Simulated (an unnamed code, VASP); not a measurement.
**Two plane-wave programs on NbP2**

INCAR

```
  PREC = Accurate
  ENCUT = 600
  EDIFF = 1E-6
  ISMEAR = 0
  SIGMA = 0.1
  LREAL = F
  LASPH = T
  NELM = 60
  ALGO = Normal
  ISIF = 3
  LWAVE = F
  LCHARG = F
  GGA = PE
  IBRION = 2
  NSW = 90
  EDIFFG = -0.04
```

File KPOINTS:

```
regular mesh
0
Gamma
  4 4 4
```

File POSCAR:

```
NbP2
1.0
    5.0482828108      0.0000000000      0.0000000000
    0.0000000000      5.0482828108      0.0000000000
    0.0000000000      0.0000000000      3.9701538202
Nb P
2 4
Direct
    0.5000000000      0.5000000000      0.0000000000
    0.0000000000      0.0000000000      0.5000000000
    0.7500000000      0.2500000000      0.2500000000
    0.2500000000      0.7500000000      0.2500000000
    0.2500000000      0.2500000000      0.7500000000
    0.7500000000      0.7500000000      0.7500000000
```

Input for the unnamed code:

```yaml
crystal:
  lattice:
    - [5.0482828108, 0.0, 0.0]
    - [0.0, 5.0482828108, 0.0]
    - [0.0, 0.0, 3.9701538202]
  atoms:
    - { symbol: Nb, position: [0.5, 0.5, 0.0] }
    - { symbol: Nb, position: [0.0, 0.0, 0.5] }
    - { symbol: P, position: [0.75, 0.25, 0.25] }
    - { symbol: P, position: [0.25, 0.75, 0.25] }
    - { symbol: P, position: [0.25, 0.25, 0.75] }
    - { symbol: P, position: [0.75, 0.75, 0.75] }
basis:
  ecutwfc: 420
kpoints:
  mp_grid: { grid: [4, 4, 4] }
hamiltonian:
  xc: pbe
scf:
  occupations: { method: gaussian, width: 0.1 }
  lower_state_search: "off"
output:
  forces: true
  stress: true
  eigenvalues: true
relax:
  adjacent_minimum: "off"
  f_tol: 0.04
  max_steps: 70
  cell: { stress_tol: 0.4 }
```

Alike in both runs: task relaxation of cell and atoms; functional PBE; k mesh 4 × 4 × 4; occupations gaussian, width 0.1 eV; no spin polarisation.

|  | VASP | unnamed code |
| --- | --- | --- |
| version | VASP 6.6.1 | unnamed code |
| potentials or method | VASP PAW PBE potentials, release 64 (Nb_sv, P), cutoff 600 eV | scalar-relativistic, plane waves, PAW |
| valence electrons in the cell | 46 | 46 |

|  | VASP | unnamed code | unnamed code less VASP |
| --- | --- | --- | --- |
| gap on the k mesh at the Fermi level, each at its own relaxed structure (eV) | none | none | - |
| relaxed volume (Å³/atom) | 20.54 | 20.64 | +0.096 |
| relaxed cell length with the largest relative difference (Å) | 6.439 | 6.450 | +0.0112 |

A gap of «none» marks a metal or a gap that the smearing closes.

The k mesh is coarse, so the values compare programs but aren't converged. Noted on VASP's run: the volume moved by over 15 %.

How long it took:

|  | unnamed code | VASP |
| --- | --- | --- |
| wall time | 40 s | not given |
| run on | 1 thread | 1 core |
| processor | Intel Xeon Platinum 8488C (Sapphire Rapids) | AMD EPYC 9R45 (Zen 5) |
| launch command | `dft run input.yaml --threads 1 --pin off --max-ram 2560MiB --backend cpu --events-out ev --progress --plain --runs-dir out` | `mpirun -np 1 vasp_std > vasp.out` |

Each time is that of a single run on a host shared with other jobs, which can slow it. The unnamed code's time covers its whole relaxation, of 14 steps. The unnamed code was a development build.
